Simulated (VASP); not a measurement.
SiN, 4 atoms in the cell. Symmetry: P4/nmm, No. 129, tetragonal system. The conventional cell has a = 3.308 Å, b = 3.308 Å, c = 4.179 Å, α = 90.00°, β = 90.00°, γ = 90.00°. Si (site symmetry 4mm) has 4 N at 1.92 Å within 2.6 Å. N (site symmetry -4m2) has 4 Si at 1.92 Å and 4 N at 2.34 Å within 2.6 Å. 

| Item | Value |
| --- | --- |
| Program | VASP 6.6.1 |
| Task | single point |
| Functional | PBE |
| Potentials or basis | VASP PAW PBE potentials, release 64 (Si, N) |
| Cutoff | 600 eV |
| k mesh | 6 × 6 × 4 |
| Occupations | gaussian, width 0.1 eV |
| Spin | no spin polarisation |
| Dipole correction | no |
| Further INCAR settings | ALGO = Normal; EDIFF = 1e-06; NBANDS = 17 |

Potentials or basis: VASP PAW PBE potentials, release 64 (Si, N).

Run with:

```console
$ cat potpaw_PBE.64/Si/POTCAR potpaw_PBE.64/N/POTCAR > POTCAR
$ mpirun -np 1 vasp_std > vasp.out
```

Hardware: 1 thread of Intel(R) Xeon(R) Processor (Emerald Rapids) (shared host).

Question: Estimate the wall time of this run.

Answer: It took 19 s on 1 thread of Intel(R) Xeon(R) Processor (Emerald Rapids), on a shared host, peak memory 0.17 GiB. Counts: scf iterations 14, k points 30.
